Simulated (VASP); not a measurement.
A run of VASP 6.6.1 is set up as follows.

INCAR

```
SYSTEM = B31N32
ALGO     = Normal         ! electronic algorithm
EDIFF    = 1E-6           ! SCF threshold, eV
ENCUT    = 520            ! plane-wave cutoff, eV
GGA      = PS             ! functional
GGA_COMPAT= .FALSE.      
ISIF     = 2              ! what is computed and relaxed
ISMEAR   = -1             ! smearing method
ISYM     = 0            
LASPH    = .TRUE.         ! aspherical terms in the spheres
LCHARG   = .FALSE.        ! write CHGCAR
LREAL    = Auto         
LWAVE    = .FALSE.        ! write WAVECAR
NBANDS   = 164            ! bands
NELECT   = 252.0        
NELM     = 120            ! most SCF steps
PREC     = Accurate       ! precision mode
SIGMA    = 0.05           ! smearing width, eV
```

Contents of KPOINTS:

```
Automatic mesh
0
Gamma
  1 1 1
  0.25 0.25 0.25
```

File POSCAR:

```
B31N32
1.0
    7.2115910000      0.0000000000      0.0000000000
    0.0000000000      7.2115910000      0.0000000000
    0.0000000000      0.0000000000      7.2115910000
B N
31 32
Direct
    0.0000540000      0.0007970000      0.0000530000
    0.9996510000      0.0003900000      0.5028070000
    0.9995960000      0.5018920000      0.9991010000
    0.9993580000      0.5002040000      0.5001000000
    0.5011620000      0.0003540000      0.9991170000
    0.4994590000      0.0000900000      0.5000910000
    0.4995520000      0.5003080000      0.0004660000
    0.2500500000      0.2508070000      0.9996170000
    0.2527380000      0.2534740000      0.4987460000
    0.2494800000      0.7511630000      0.9996730000
    0.2526680000      0.7472060000      0.5026180000
    0.7504260000      0.2502150000      0.9996570000
    0.7464630000      0.2533860000      0.5025660000
    0.7497810000      0.7505210000      0.0000430000
    0.7464860000      0.7472200000      0.5016740000
    0.2499090000      0.0011680000      0.2501410000
    0.2503530000      0.0006480000      0.7492120000
    0.2500260000      0.4992280000      0.2498150000
    0.2528590000      0.5040100000      0.7493800000
    0.7491530000      0.9992320000      0.2505330000
    0.7502800000      0.0002220000      0.7501090000
    0.7478410000      0.5021040000      0.2514390000
    0.7475820000      0.5013910000      0.7499920000
    0.0004290000      0.2506290000      0.2501400000
    0.9998980000      0.2511000000      0.7492110000
    0.9984790000      0.7498870000      0.2505400000
    0.9994730000      0.7510170000      0.7501210000
    0.4984940000      0.2507790000      0.2498180000
    0.5032650000      0.2536000000      0.7493610000
    0.5014310000      0.7485570000      0.2514630000
    0.5006360000      0.7483480000      0.7500360000
    0.1250730000      0.1258310000      0.1245620000
    0.1257810000      0.1265380000      0.6252380000
    0.1222540000      0.6271720000      0.1230070000
    0.1250340000      0.6257390000      0.6251520000
    0.6264320000      0.1229970000      0.1229960000
    0.6249890000      0.1257880000      0.6251510000
    0.6247380000      0.6254880000      0.1251380000
    0.6332550000      0.6340250000      0.6409080000
    0.3746240000      0.3753800000      0.1242710000
    0.3681470000      0.3688880000      0.6367600000
    0.3728320000      0.8777040000      0.1232370000
    0.3756260000      0.8749850000      0.6249330000
    0.8769480000      0.3735930000      0.1232540000
    0.8742130000      0.3763860000      0.6249310000
    0.8748070000      0.8755560000      0.1251820000
    0.8758900000      0.8766290000      0.6257260000
    0.3754350000      0.1257480000      0.3751520000
    0.3740310000      0.1254090000      0.8754160000
    0.3601160000      0.6366050000      0.3592390000
    0.3746600000      0.6263710000      0.8768520000
    0.8760390000      0.1241040000      0.3729410000
    0.8758500000      0.1256990000      0.8746150000
    0.8737850000      0.6248580000      0.3760470000
    0.8765250000      0.6266100000      0.8772570000
    0.1250080000      0.3761850000      0.3751520000
    0.1246520000      0.3747840000      0.8754190000
    0.1233250000      0.8768110000      0.3729280000
    0.1249540000      0.8765920000      0.8746150000
    0.6358030000      0.3608630000      0.3592600000
    0.6256250000      0.3754200000      0.8768370000
    0.6241300000      0.8745370000      0.3760310000
    0.6258600000      0.8772780000      0.8772570000
```

Potentials or basis: VASP PAW PBE potentials, release 64 (B, N).

Command:

```bash
$ cat potpaw_PBE.64/B/POTCAR potpaw_PBE.64/N/POTCAR > POTCAR
$ mpirun -np 1 vasp_std > vasp.out
```

(1) Estimate the largest force.

Answers

(1) 1.002 eV/Å.

Caveat: the cell carries a net charge on a neutralising background, which shifts energy and pressure; the PAW data sets were made with another functional, which shifts forces and pressure a little.

The PBEsol single point behind this (63 atoms in its input) took 10 min (wall time) on one MPI rank of Intel Xeon 8481C. The host was shared with other jobs, which can slow a run.
